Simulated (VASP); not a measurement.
# WS2 in VASP: single point with PBE+D3(BJ)

Aim: the single point of WS2 with PBE+D3(BJ).

Program: VASP 6.6.1. These are calculated values, not measurements. Logs are shortened: lines on timing, memory, paths and dates and some standing lists are left out, and cuts for length are marked.

### 1 The cell of the first run

The cell holds a slab with vacuum, 6 atoms: a = 3.169 Å, b = 3.169 Å, c = 23.871 Å, α = 90.00°, β = 90.00°, γ = 120.00°.

### 2 Single point, PBE+D3(BJ) (layers slid over each other)

INCAR

```
SYSTEM = WS2
PREC     = Accurate       ! precision mode
ENCUT    = 400            ! plane-wave cutoff, eV
EDIFF    = 1E-6           ! SCF threshold, eV
ISMEAR   = 0              ! smearing method
SIGMA    = 0.1            ! smearing width, eV
LREAL    = .False.        ! projectors in reciprocal space
LASPH    = .True.         ! aspherical terms in the spheres
NELM     = 120            ! most SCF steps
ALGO     = Normal         ! electronic algorithm
ISIF     = 2              ! what is computed and relaxed
LWAVE    = .False.        ! write WAVECAR
LCHARG   = .True.         ! write CHGCAR
LDIPOL   = .True.       
IDIPOL   = 3            
DIPOL    = 0.5 0.5 0.400
GGA      = PE             ! functional
IVDW     = 12             ! dispersion correction
LELF     = .True.         ! ELF
LVHAR    = .True.       
LVACPOTAV= .True.       
NBANDS   = 35             ! bands
GGA_COMPAT= .False.      
NELMDL   = -8
```

KPOINTS

```
Automatic mesh
0
Gamma
  12 12 1
  0 0 0
```

POSCAR

```
WS2
1.0
    3.1686761383      0.0000000000      0.0000000000
   -1.5843380691      2.7441540321      0.0000000000
    0.0000000000      0.0000000000     23.8714679901
W S
2 4
Direct
    0.0000000000      0.0000000000      0.2552363768
    1.6666666667      0.3333333333      0.5453623966
    0.3333333333      0.6666666667      0.3219631905
    0.6666666667      0.3333333333      0.1885095630
    1.3333333333     -0.3333333333      0.6120892103
    1.0000000000      0.0000000000      0.4786355829
```

Potentials or basis: VASP PAW PBE potentials, release 64 (W_sv, S).

Started as:

```
$ cat potpaw_PBE.64/W_sv/POTCAR potpaw_PBE.64/S/POTCAR > POTCAR
$ mpirun -np 1 vasp_std > vasp.out
```

OUTCAR:

```text
SYSTEM = WS2
   PREC = Accurate
   ENCUT = 400
   EDIFF = 1E-6
   ISMEAR = 0
   LREAL = .False.
   LASPH = .True.
   NELM = 120
   ISIF = 2
   GGA = PE
   IVDW = 12
   NELMDL = -8
 IVDW          = 12

 ion  position               nearest neighbor table
   1  0.000  0.000  0.255-   3 2.43   3 2.43   3 2.43   4 2.43   4 2.43   4 2.43
   2  0.667  0.333  0.545-   5 2.43   6 2.43   5 2.43   6 2.43   6 2.43   5 2.43
   3  0.333  0.667  0.322-   1 2.43   1 2.43   1 2.43
   4  0.667  0.333  0.189-   1 2.43   1 2.43   1 2.43
   5  0.333  0.667  0.612-   2 2.43   2 2.43   2 2.43
   6  0.000  0.000  0.479-   2 2.43   2 2.43   2 2.43

  LATTYP: Found a hexagonal cell.
 ALAT       =     3.1686761383
 C/A-ratio  =     7.5335777303

  Lattice vectors:

 A1 = (   3.1686761383,   0.0000000000,   0.0000000000)
 A2 = (  -1.5843380691,   2.7441540321,   0.0000000000)
 A3 = (   0.0000000000,   0.0000000000,  23.8714679901)

Analysis of symmetry for initial positions (statically):
=====================================================================
 Subroutine PRICEL returns:
 Original cell was already a primitive cell.

 Routine SETGRP: Setting up the symmetry group for a
 hexagonal supercell.

 Subroutine GETGRP returns: Found  6 space group operations
 (whereof  6 operations were pure point group operations)
 out of a pool of 24 trial point group operations.

The static configuration has the point symmetry C_3v.

Analysis of symmetry for dynamics (positions and initial velocities):
=====================================================================
 Subroutine PRICEL returns:
 Original cell was already a primitive cell.

 Routine SETGRP: Setting up the symmetry group for a
 hexagonal supercell.

 Subroutine GETGRP returns: Found  6 space group operations
 (whereof  6 operations were pure point group operations)
 out of a pool of 24 trial point group operations.

The dynamic configuration has the point symmetry C_3v.

 Subroutine INISYM returns: Found  6 space group operations
 (whereof  6 operations are pure point group operations),
 and found     1 'primitive' translations

----------------------------------------------------------------------------------------

                                     Primitive cell

  volume of cell :     207.5704

  direct lattice vectors                    reciprocal lattice vectors
     3.168676138  0.000000000  0.000000000     0.315589210  0.182205515  0.000000000
    -1.584338069  2.744154032  0.000000000     0.000000000  0.364411031  0.000000000
[... 97 lines left out ...]
   PSTRESS=    0.0 pullay stress
   NELECT =      52.0000    total number of electrons
   NUPDOWN=      -1.0000    fix difference up-down
   EMIN   =  10.00;   EMAX   =-10.00  energy-range for DOS
   EFERMI =   0.00;   METHOD = LEGACY
   ISMEAR =     0;   SIGMA  =   0.10  broadening in eV -4-tet -1-fermi 0-gaus
   EFERMI_NEDOS =   21; number of points for ismear=-14 and -15
   IALGO  =     38    algorithm
   IMIX   =      4    mixing-type and parameters
     AMIX     =   0.40;   BMIX     =  1.00
     AMIX_MAG =   1.60;   BMIX_MAG =  1.00
  volume/ion in A,a.u.               =      34.60       233.46
  Fermi-wavevector in a.u.,A,eV,Ry     =   1.032018  1.950232 14.491049  1.065062
  Thomas-Fermi vector in A             =   2.166195
   LORBIT       =      0    0 simple, 1 ext, 2 COOP (PROOUT), +10 PAW based schemes
   GGA     = PE    functional components
   LHFCALC =     F    Hartree Fock is set to
   AEXX    =    0.0000 exact exchange contribution
   IVDW    =    12    specifies the selected vdW correction
   LEPSILON=     F    determine dielectric tensor
   LRPA    =     F    only Hartree local field effects (RPA)
 non-spin polarized calculation
 Gauss-broadening in eV      SIGMA  =   0.10
  energy-cutoff  :      400.00
  volume of cell :      207.57
 maximum number of plane-waves:      3797
 NGX is ok and might be reduce to    24
   NGX = 11   NGY = 11   NGZ = 77

 dipolmoment           0.000000      0.000000      0.000019 electrons x Angstroem

 number of electron      51.9999998 magnetization

 dipolmoment           0.000000      0.000000     -0.000034 electrons x Angstroem

 Free energy of the ion-electron system (eV)
  ---------------------------------------------------
  ext. energy  EPLUGINS =         0.00000000
  ---------------------------------------------------
  free energy    TOTEN  =       -45.55216341 eV

  energy without entropy =      -45.53315083  energy(sigma->0) =      -45.54265712

 E-fermi :   1.6010     XC(G=0):  -6.1944

 val. band max:        1.5982028191   @ k =   0.2500   0.2500   0.0000
 cond. band min:       1.6506138170   @ k =   0.2500   0.2500   0.0000
 fundamental gap:      0.0524109979
 Fermi energy:         1.6010057690

 k-point     1 :       0.0000    0.0000    0.0000
  band No.  band energies     occupation
      1     -73.3625      2.00000
      2     -73.3609      2.00000
      3     -37.5051      2.00000
      4     -37.5037      2.00000
      5     -37.4881      2.00000
      6     -37.4881      2.00000
[... 711 lines left out ...]
     34       5.4451      0.00000
     35       7.2747      0.00000

------------------------ aborting loop because EDIFF is reached ----------------------------------------

 Edisp (eV)   -2.05101

 E8    (eV) :    -0.8927

  FORCE on cell =-STRESS in cart. coord.  units (eV):
  Direction    XX          YY          ZZ          XY          YZ          ZX
  --------------------------------------------------------------------------------------
  -------------------------------------------------------------------------------------
  Total      -0.41586    -0.41586    -0.57740    -0.00000     0.00000     0.00000
  in kB      -3.20987    -3.20987    -4.45675    -0.00000     0.00000     0.00000
  external pressure =       -3.63 kB  Pullay stress =        0.00 kB

 VOLUME and BASIS-vectors are now :
 -----------------------------------------------------------------------------
  energy-cutoff  :      400.00
  volume of cell :      207.57
      direct lattice vectors                 reciprocal lattice vectors
     3.168676138  0.000000000  0.000000000     0.315589210  0.182205515  0.000000000
    -1.584338069  2.744154032  0.000000000     0.000000000  0.364411031  0.000000000
     0.000000000  0.000000000 23.871467990     0.000000000  0.000000000  0.041891014

 POSITION                                       TOTAL-FORCE (eV/Angst)
 -----------------------------------------------------------------------------------
      0.00000      0.00000      6.09287        -0.000000     -0.000000      0.041371
      1.58434      0.91472     13.01860         0.000000      0.000000     -0.044261
     -0.00000      1.82944      7.68573         0.000000     -0.000000      0.126397
      1.58434      0.91472      4.50000        -0.000000      0.000000     -0.024568
     -0.00000      1.82944     14.61147         0.000000      0.000000      0.029712
      0.00000      0.00000     11.42573        -0.000000      0.000000     -0.128651
 -----------------------------------------------------------------------------------
    total drift:                               -0.000000      0.000000     -0.000101

  FREE ENERGIE OF THE ION-ELECTRON SYSTEM (eV)
  ---------------------------------------------------
  free  energy   TOTEN  =       -47.6031755225 eV

  energy  without entropy=      -47.5841629435  energy(sigma->0) =      -47.59366923

 vacuum level on the upper side and lower side of the slab         6.450         6.451
```

OSZICAR:

```text
N       E                     dE             d eps       ncg     rms          rms(c)
DAV:   1     0.415374732185E+03    0.41537E+03   -0.25240E+04  1594   0.109E+03
DAV:   2    -0.199224623258E+02   -0.43530E+03   -0.42324E+03  1678   0.314E+02
DAV:   3    -0.476936491933E+02   -0.27771E+02   -0.27302E+02  1673   0.779E+01
[... 21 lines left out ...]
DAV:  25    -0.455521387687E+02   -0.22302E-04   -0.78155E-07  1065   0.266E-03    0.105E-03
DAV:  26    -0.455521560637E+02   -0.17295E-04   -0.68307E-07  1055   0.216E-03    0.105E-03
DAV:  27    -0.455521609027E+02   -0.48390E-05   -0.19587E-07   948   0.116E-03    0.958E-04
DAV:  28    -0.455521628147E+02   -0.19120E-05   -0.63445E-08   927   0.696E-04    0.447E-04
DAV:  29    -0.455521634074E+02   -0.59269E-06   -0.24026E-08   911   0.375E-04
   1 F= -.47603176E+02 E0= -.47593669E+02  d E =-.190126E-01
```

Wall time 4.4 min (1 thread of Intel Xeon 8481C, shared host); peak memory 0.33 GiB.

What came out:

```
Free energy                : -47.6032 eV
Largest force              : 0.129 eV/Å
Band gap on the k mesh     : zero (bands 26 and 27 overlap by 1.06 eV)
Dispersion energy per atom : -0.342 eV
```

Forces in eV/Å, atoms in the order of the input:
```
W    0.000  0.000  0.041
W    0.000  0.000 -0.044
S    0.000  0.000  0.126
S    0.000  0.000 -0.025
S    0.000  0.000  0.030
S    0.000  0.000 -0.129
```

Levels at points of the mesh, in eV from the Fermi level:
```csv
k point,band 22,band 23,band 24,band 25,band 26,band 27,band 28,band 29,band 30,band 31
"(0.00, 0.00, 0.00)",-0.82,-0.76,-0.76,-0.76,-0.76,-0.44,-0.44,-0.43,-0.43,3.42
"(0.50, 0.00, 0.00)",-3.19,-2.33,-2.29,-1.89,-1.87,1.78,1.78,2.38,2.42,3.78
```

Caveat: the cell differs from its parent crystal (layers slid over each other); spin-orbit coupling is left out, which moves the levels of the heavy elements.

The gap in the log of VASP goes by the Fermi energy; the results here count the filled bands.